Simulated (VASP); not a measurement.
Set up this calculation in VASP 6.6.1, as the native input.

| Quantity | Value |
| --- | --- |
| Task | single point |
| Functional | PBEsol |
| Potentials or basis | VASP PAW PBE potentials, release 64 (Al, Cl) |
| Cutoff | 400 eV |
| k mesh | 3 × 3 × 1 |
| Occupations | gaussian, width 0.05 eV |
| Spin | no spin polarisation |
| Dipole correction | no |
| Further INCAR settings | ALGO = Normal; EDIFF = 1e-06; NBANDS = 34; NELMDL = -8 |

The structure of Al12Cl lies in POSCAR:

```
Al12Cl
1.0
    5.7275650000      0.0000000000      0.0000000000
    2.8637820000      4.9602170000      0.0000000000
    0.0000000000      0.0000000000     16.6765370000
Al Cl
12 1
Direct
    0.1666666208      0.1666667003      0.0599644878
    0.6666667081      0.1666667003      0.0599644878
    0.1666666712      0.6666665995      0.0599644878
    0.6666667585      0.6666665995      0.0599644878
   -0.1656730868      0.3342539248      0.1929894078
    0.3339848752      0.3348561162      0.1989237934
   -0.1650786060      0.8339159355      0.1989155782
    0.3339592697      0.8338862997      0.1991497995
   -0.0114497093      0.0250706774      0.3344491125
    0.5009966066      0.0008832275      0.3327118214
   -0.0113945723      0.4884977814      0.3342261646
    0.5252058097      0.4884298409      0.3344543295
    1.1694906843      0.6692685018      0.4426306853
```

The input as run:

INCAR

```
SYSTEM = Al12Cl
ALGO     = Normal         ! electronic algorithm
EDIFF    = 1E-6           ! SCF threshold, eV
ENCUT    = 400            ! plane-wave cutoff, eV
GGA      = PS             ! functional
GGA_COMPAT= .FALSE.      
ISIF     = 2              ! what is computed and relaxed
ISMEAR   = 0              ! smearing method
LASPH    = .TRUE.         ! aspherical terms in the spheres
LCHARG   = .FALSE.        ! write CHGCAR
LREAL    = .FALSE.        ! projectors in reciprocal space
LWAVE    = .FALSE.        ! write WAVECAR
NBANDS   = 34             ! bands
NELM     = 120            ! most SCF steps
NELMDL   = -8           
PREC     = Accurate       ! precision mode
SIGMA    = 0.05           ! smearing width, eV
```

KPOINTS

```
k-points
0
G
  3 3 1
  0 0 0
```

Potentials or basis: VASP PAW PBE potentials, release 64 (Al, Cl).

Command:

```bash
$ cat potpaw_PBE.64/Al/POTCAR potpaw_PBE.64/Cl/POTCAR > POTCAR
$ mpirun -np 1 vasp_std > vasp.out
```

Results of the run:

```json
{"Largest force": "0.338 eV/Å", "Band gap on the k mesh": "zero (an odd number of electrons rules out a gap without spin polarisation)"}
```

Caveat: the k points lie up to 0.42 Å⁻¹ apart, too coarse for converged energies and pressures of a metal; there is no dipole correction, which matters where the two faces differ; the PAW data sets were made with another functional, which shifts forces and pressure a little.

Wall time 4.2 min on 1 thread of Intel Xeon 8259CL (shared host), peak memory 0.42 GiB.
